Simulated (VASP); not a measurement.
# InP (F-43m) in VASP: single point with LDA

Aim: the single point of InP with LDA.

All numbers are computed with VASP 6.6.1; they aren't measurements. Logs are shortened: lines on timing, memory, paths and dates and some standing lists are left out, and cuts for length are marked.

## Step 1: The cell of the first run

The structure is cubic, space group F-43m (No. 216). The conventional cell has a = 5.890 Å, b = 5.890 Å, c = 5.890 Å, α = 90.00°, β = 90.00°, γ = 90.00°. Within 3.4 Å of In (site symmetry -43m) lie 4 P at 2.55 Å. P (site symmetry -43m) has 4 In at 2.55 Å within 3.4 Å.

## Step 2: Single point, LDA

Contents of INCAR:

```
SYSTEM = InP
PREC = Accurate ; ENCUT = 500
EDIFF = 1E-6 ; ISMEAR = 0
SIGMA = 0.1 ; LREAL = .False.
LASPH = .True. ; NELM = 120
ALGO = Normal ; ISIF = 2
LWAVE = .False. ; LCHARG = .False.
NBANDS = 16 ; GGA_COMPAT = .False.
```

Contents of KPOINTS:

```
Automatic mesh
0
Gamma
  6 6 6
  0 0 0
```

Contents of POSCAR:

```
InP
1.0
    0.0000000000      2.9450000000      2.9450000000
    2.9450000000      0.0000000000      2.9450000000
    2.9450000000      2.9450000000      0.0000000000
In P
1 1
Direct
    0.0000000000      0.0000000000      0.0000000000
    0.2500000000      0.2500000000      0.2500000000
```

Potentials or basis: VASP PAW LDA potentials, release 64 (In_d, P).

Run with:

```bash
$ cat potpaw_LDA.64/In_d/POTCAR potpaw_LDA.64/P/POTCAR > POTCAR
$ mpirun -np 1 vasp_std > vasp.out
```

OUTCAR:

```text
SYSTEM = InP
   PREC = Accurate
   ENCUT = 500
   EDIFF = 1E-6
   ISMEAR = 0
   LREAL = .False.
   LASPH = .True.
   NELM = 120
   ISIF = 2

 ion  position               nearest neighbor table
   1  0.000  0.000  0.000-   2 2.55   2 2.55   2 2.55   2 2.55
   2  0.250  0.250  0.250-   1 2.55   1 2.55   1 2.55   1 2.55

  LATTYP: Found a face centered cubic cell.
 ALAT       =     5.8900000000

  Lattice vectors:

 A1 = (   0.0000000000,   2.9450000000,   2.9450000000)
 A2 = (   2.9450000000,   0.0000000000,   2.9450000000)
 A3 = (   2.9450000000,   2.9450000000,   0.0000000000)

Analysis of symmetry for initial positions (statically):
=====================================================================
 Subroutine PRICEL returns:
 Original cell was already a primitive cell.

 Routine SETGRP: Setting up the symmetry group for a
 face centered cubic supercell.

 Subroutine GETGRP returns: Found 24 space group operations
 (whereof 24 operations were pure point group operations)
 out of a pool of 48 trial point group operations.

The static configuration has the point symmetry T_d .

Analysis of symmetry for dynamics (positions and initial velocities):
=====================================================================
 Subroutine PRICEL returns:
 Original cell was already a primitive cell.

 Routine SETGRP: Setting up the symmetry group for a
 face centered cubic supercell.

 Subroutine GETGRP returns: Found 24 space group operations
 (whereof 24 operations were pure point group operations)
 out of a pool of 48 trial point group operations.

The dynamic configuration has the point symmetry T_d .

 Subroutine INISYM returns: Found 24 space group operations
 (whereof 24 operations are pure point group operations),
 and found     1 'primitive' translations

----------------------------------------------------------------------------------------

                                     Primitive cell

  volume of cell :      51.0841

  direct lattice vectors                    reciprocal lattice vectors
     0.000000000  2.945000000  2.945000000    -0.169779287  0.169779287  0.169779287
     2.945000000  0.000000000  2.945000000     0.169779287 -0.169779287  0.169779287
     2.945000000  2.945000000  0.000000000     0.169779287  0.169779287 -0.169779287

  length of vectors
     4.164858941  4.164858941  4.164858941     0.294066351  0.294066351  0.294066351

  position of ions in fractional coordinates (direct lattice)
     0.000000000  0.000000000  0.000000000
     0.250000000  0.250000000  0.250000000

  ion indices of the primitive-cell ions
   primitive index   ion index
                 1           1
                 2           2

----------------------------------------------------------------------------------------

 KPOINTS: Automatic mesh

Automatic generation of k-mesh.
 Grid dimensions read from file:
 generate k-points for:    6    6    6

 Generating k-lattice:

  Cartesian coordinates                     Fractional coordinates (reciprocal lattice)
    -0.028296548  0.028296548  0.028296548     0.166666667  0.000000000  0.000000000
     0.028296548 -0.028296548  0.028296548     0.000000000  0.166666667  0.000000000
     0.028296548  0.028296548 -0.028296548     0.000000000  0.000000000  0.166666667

  Length of vectors
     0.049011059  0.049011059  0.049011059

  Shift w.r.t. Gamma in fractional coordinates (k-lattice)
     0.000000000  0.000000000  0.000000000

 Subroutine IBZKPT returns following result:
 ===========================================

 Found     16 irreducible k-points:

 Following reciprocal coordinates:
            Coordinates               Weight
  0.000000  0.000000  0.000000      1.000000
  0.166667  0.000000  0.000000      8.000000
  0.333333  0.000000  0.000000      8.000000
  0.500000  0.000000  0.000000      4.000000
  0.166667  0.166667  0.000000      6.000000
  0.333333  0.166667  0.000000     24.000000
[... 8 lines left out ...]
 -0.333333  0.333333  0.166667     24.000000
 -0.333333  0.500000  0.166667     12.000000
   k-points           NKPTS =     16   k-points in BZ     NKDIM =     16   number of bands    NBANDS=     16
   number of dos      NEDOS =    301   number of ions     NIONS =      2
   total plane-waves  NPLWV =  27000
   dimension x,y,z NGX =    30 NGY =   30 NGZ =   30
   dimension x,y,z NGXF=    60 NGYF=   60 NGZF=   60
   ions per type =               1   1
   NGX,Y,Z   is equivalent  to a cutoff of  11.97, 11.97, 11.97 a.u.
   NGXF,Y,Z  is equivalent  to a cutoff of  23.95, 23.95, 23.95 a.u.
 SYSTEM =  InP
   PREC   = accura    normal or accurate (medium, high low for compatibility)
   ISTART =      0    job   : 0-new  1-cont  2-samecut
   ICHARG =      2    charge: 1-file 2-atom 10-const
   ISPIN  =      1    spin polarized calculation?
   LNONCOLLINEAR =      F non collinear calculations
   LSORBIT =      F    spin-orbit coupling
   LASPH  =      T    aspherical Exc in radial PAW
   ENCUT  =  500.0 eV  36.75 Ry    6.06 a.u.   7.59  7.59  7.59*2*pi/ulx,y,z
   NELM   =    120;   NELMIN=  2; NELMDL= -5     # of ELM steps
   EDIFF  = 0.1E-05   stopping-criterion for ELM
   LREAL  =      F    real-space projection
   EDIFFG = 0.1E-04   stopping-criterion for IOM
   NSW    =      0    number of steps for IOM
   IBRION =     -1    ionic relax: 0-MD 1-quasi-New 2-CG
   NFREE  =      0    steps in history (QN), initial steepest desc. (CG)
   ISIF   =      2    stress and relaxation
   ISYM   =      2    0-nonsym 1-usesym 2-fastsym
   POTIM  = 0.5000    time-step for ionic-motion
   TEBEG  =    0.0;   TEEND  =   0.0 temperature during run
   PSTRESS=    0.0 pullay stress
   NELECT =      18.0000    total number of electrons
   NUPDOWN=      -1.0000    fix difference up-down
   EMIN   =  10.00;   EMAX   =-10.00  energy-range for DOS
   EFERMI =   0.00;   METHOD = LEGACY
   ISMEAR =     0;   SIGMA  =   0.10  broadening in eV -4-tet -1-fermi 0-gaus
   EFERMI_NEDOS =   21; number of points for ismear=-14 and -15
   IALGO  =     38    algorithm
   IMIX   =      4    mixing-type and parameters
     AMIX     =   0.40;   BMIX     =  1.00
     AMIX_MAG =   1.60;   BMIX_MAG =  1.00
  volume/ion in A,a.u.               =      25.54       172.37
  Fermi-wavevector in a.u.,A,eV,Ry     =   1.156300  2.185089 18.191380  1.337029
  Thomas-Fermi vector in A             =   2.292921
   LORBIT       =      0    0 simple, 1 ext, 2 COOP (PROOUT), +10 PAW based schemes
   GGA     = CA    functional components
   LHFCALC =     F    Hartree Fock is set to
   AEXX    =    0.0000 exact exchange contribution
   IVDW    =     0    specifies the selected vdW correction
   LEPSILON=     F    determine dielectric tensor
   LRPA    =     F    only Hartree local field effects (RPA)
 non-spin polarized calculation
 Gauss-broadening in eV      SIGMA  =   0.10
  energy-cutoff  :      500.00
  volume of cell :       51.08
 maximum number of plane-waves:      1313
   NGX = 15   NGY = 15   NGZ = 15

 number of electron      18.0000001 magnetization

 Free energy of the ion-electron system (eV)
  ---------------------------------------------------
  ext. energy  EPLUGINS =         0.00000000
  ---------------------------------------------------
  free energy    TOTEN  =        -9.64921048 eV

  energy without entropy =       -9.64920107  energy(sigma->0) =       -9.64920578

 E-fermi :   5.0790     XC(G=0):  -9.5456

 val. band max:        4.8538327630   @ k =   0.0000   0.0000   0.0000
 cond. band min:       5.2805729851   @ k =   0.0000   0.0000   0.0000
 fundamental gap:      0.4267402220
 Fermi energy:         5.0789746604

 k-point     1 :       0.0000    0.0000    0.0000
  band No.  band energies     occupation
      1      -9.3110      2.00000
      2      -9.3110      2.00000
      3      -9.3110      2.00000
      4      -9.1637      2.00000
      5      -9.1637      2.00000
      6      -6.5918      2.00000
[... 8 lines left out ...]
     15      14.2756      0.00000
     16      14.2756      0.00000

 k-point     2 :       0.1667    0.0000    0.0000
  band No.  band energies     occupation
      1      -9.3408      2.00000
      2      -9.2990      2.00000
      3      -9.2990      2.00000
      4      -9.1633      2.00000
      5      -9.1633      2.00000
      6      -6.2834      2.00000
[... 8 lines left out ...]
     15      13.4013      0.00000
     16      14.0247      0.00000

 k-point     3 :       0.3333    0.0000    0.0000
  band No.  band energies     occupation
      1      -9.3964      2.00000
      2      -9.2800      2.00000
      3      -9.2800      2.00000
      4      -9.1572      2.00000
      5      -9.1572      2.00000
      6      -5.4847      2.00000
[... 8 lines left out ...]
     15      13.8612      0.00000
     16      13.8612      0.00000

 k-point     4 :       0.5000    0.0000    0.0000
  band No.  band energies     occupation
      1      -9.4227      2.00000
      2      -9.2736      2.00000
      3      -9.2736      2.00000
      4      -9.1509      2.00000
      5      -9.1509      2.00000
      6      -4.8866      2.00000
[... 8 lines left out ...]
     15      15.4138      0.00000
     16      15.4138      0.00000

 k-point     5 :       0.1667    0.1667    0.0000
  band No.  band energies     occupation
      1      -9.3622      2.00000
      2      -9.2868      2.00000
      3      -9.2868      2.00000
      4      -9.1743      2.00000
      5      -9.1553      2.00000
      6      -6.1819      2.00000
[... 8 lines left out ...]
     15      14.5264      0.00000
     16      15.0159      0.00000

 k-point     6 :       0.3333    0.1667    0.0000
  band No.  band energies     occupation
      1      -9.4057      2.00000
      2      -9.2698      2.00000
      3      -9.2647      2.00000
      4      -9.1789      2.00000
      5      -9.1480      2.00000
      6      -5.5383      2.00000
[... 8 lines left out ...]
     15      14.7624      0.00000
     16      15.3673      0.00000

 k-point     7 :       0.5000    0.1667    0.0000
  band No.  band energies     occupation
      1      -9.4301      2.00000
      2      -9.2659      2.00000
      3      -9.2561      2.00000
      4      -9.1679      2.00000
      5      -9.1476      2.00000
      6      -4.7695      2.00000
[... 8 lines left out ...]
     15      15.4705      0.00000
     16      15.5840      0.00000

 k-point     8 :      -0.3333    0.1667    0.0000
  band No.  band energies     occupation
      1      -9.4185      2.00000
      2      -9.2691      2.00000
      3      -9.2634      2.00000
      4      -9.1611      2.00000
      5      -9.1569      2.00000
      6      -4.9853      2.00000
[... 8 lines left out ...]
     15      14.6394      0.00000
     16      15.8301      0.00000

 k-point     9 :      -0.1667    0.1667    0.0000
  band No.  band energies     occupation
      1      -9.3786      2.00000
      2      -9.2849      2.00000
      3      -9.2797      2.00000
      4      -9.1689      2.00000
      5      -9.1566      2.00000
      6      -5.8054      2.00000
[... 8 lines left out ...]
     15      14.1544      0.00000
     16      15.5043      0.00000

 k-point    10 :       0.3333    0.3333    0.0000
  band No.  band energies     occupation
      1      -9.4486      2.00000
      2      -9.2365      2.00000
      3      -9.2365      2.00000
      4      -9.1995      2.00000
      5      -9.1383      2.00000
      6      -5.1082      2.00000
[... 8 lines left out ...]
     15      15.1700      0.00000
     16      17.8808      0.00000

 k-point    11 :       0.5000    0.3333    0.0000
  band No.  band energies     occupation
      1      -9.4644      2.00000
      2      -9.2335      2.00000
      3      -9.2240      2.00000
      4      -9.1977      2.00000
      5      -9.1376      2.00000
      6      -4.4554      2.00000
[... 8 lines left out ...]
     15      15.6530      0.00000
     16      16.6940      0.00000

 k-point    12 :      -0.3333    0.3333    0.0000
  band No.  band energies     occupation
      1      -9.4452      2.00000
      2      -9.2528      2.00000
      3      -9.2346      2.00000
      4      -9.1778      2.00000
      5      -9.1522      2.00000
      6      -4.3811      2.00000
[... 8 lines left out ...]
     15      13.9704      0.00000
     16      17.7641      0.00000

 k-point    13 :       0.5000    0.5000    0.0000
  band No.  band energies     occupation
      1      -9.4867      2.00000
      2      -9.2135      2.00000
      3      -9.2104      2.00000
      4      -9.2104      2.00000
      5      -9.1298      2.00000
      6      -4.2324      2.00000
[... 8 lines left out ...]
     15      15.6228      0.00000
     16      16.5479      0.00000

 k-point    14 :       0.5000    0.3333    0.1667
  band No.  band energies     occupation
      1      -9.4352      2.00000
      2      -9.2590      2.00000
      3      -9.2407      2.00000
      4      -9.1829      2.00000
      5      -9.1462      2.00000
      6      -4.8599      2.00000
[... 8 lines left out ...]
     15      15.7560      0.00000
     16      16.4557      0.00000

 k-point    15 :      -0.3333    0.3333    0.1667
  band No.  band energies     occupation
      1      -9.4441      2.00000
      2      -9.2597      2.00000
      3      -9.2303      2.00000
      4      -9.1776      2.00000
      5      -9.1508      2.00000
      6      -4.3800      2.00000
[... 8 lines left out ...]
     15      15.7364      0.00000
     16      16.2998      0.00000

 k-point    16 :      -0.3333    0.5000    0.1667
  band No.  band energies     occupation
      1      -9.4630      2.00000
      2      -9.2420      2.00000
      3      -9.2178      2.00000
      4      -9.1917      2.00000
      5      -9.1426      2.00000
      6      -4.1746      2.00000
[... 8 lines left out ...]
     15      16.0121      0.00000
     16      16.6606      0.00000

------------------------ aborting loop because EDIFF is reached ----------------------------------------

  FORCE on cell =-STRESS in cart. coord.  units (eV):
  Direction    XX          YY          ZZ          XY          YZ          ZX
  --------------------------------------------------------------------------------------
  -------------------------------------------------------------------------------------
  Total       -0.6823814     -0.6823814     -0.6823814      0.0000000      0.0000000      0.0000000
  in kB      -21.4018767    -21.4018767    -21.4018767      0.0000000      0.0000000      0.0000000
  external PRESSURE =     -21.4018767 kB  Pullay stress =       0.0000000 kB

 VOLUME and BASIS-vectors are now :
 -----------------------------------------------------------------------------
  energy-cutoff  :      500.00
  volume of cell :       51.08
      direct lattice vectors                 reciprocal lattice vectors
     0.000000000  2.945000000  2.945000000    -0.169779287  0.169779287  0.169779287
     2.945000000  0.000000000  2.945000000     0.169779287 -0.169779287  0.169779287
     2.945000000  2.945000000  0.000000000     0.169779287  0.169779287 -0.169779287

 POSITION                                       TOTAL-FORCE (eV/Angst)
 -----------------------------------------------------------------------------------
      0.00000      0.00000      0.00000         0.000000      0.000000      0.000000
      1.47250      1.47250      1.47250        -0.000000     -0.000000     -0.000000
 -----------------------------------------------------------------------------------
    total drift:                                0.000000      0.000000     -0.000000

  FREE ENERGIE OF THE ION-ELECTRON SYSTEM (eV)
  ---------------------------------------------------
  free  energy   TOTEN  =        -9.6492104828 eV

  energy  without entropy=       -9.6492010679  energy(sigma->0) =       -9.64920578
```

Run time: 14 s. Hardware: 1 thread of Intel Xeon 8481C, shared host; peak memory 0.15 GiB.

What came out:

- Free energy: -9.6492 eV
- Pressure: -2.1 GPa
- Band gap on the k mesh: 0.43 eV

Caveat: semilocal functionals underestimate gaps, and a narrow one can read as zero; spin-orbit coupling is left out, which moves the levels of the heavy elements.
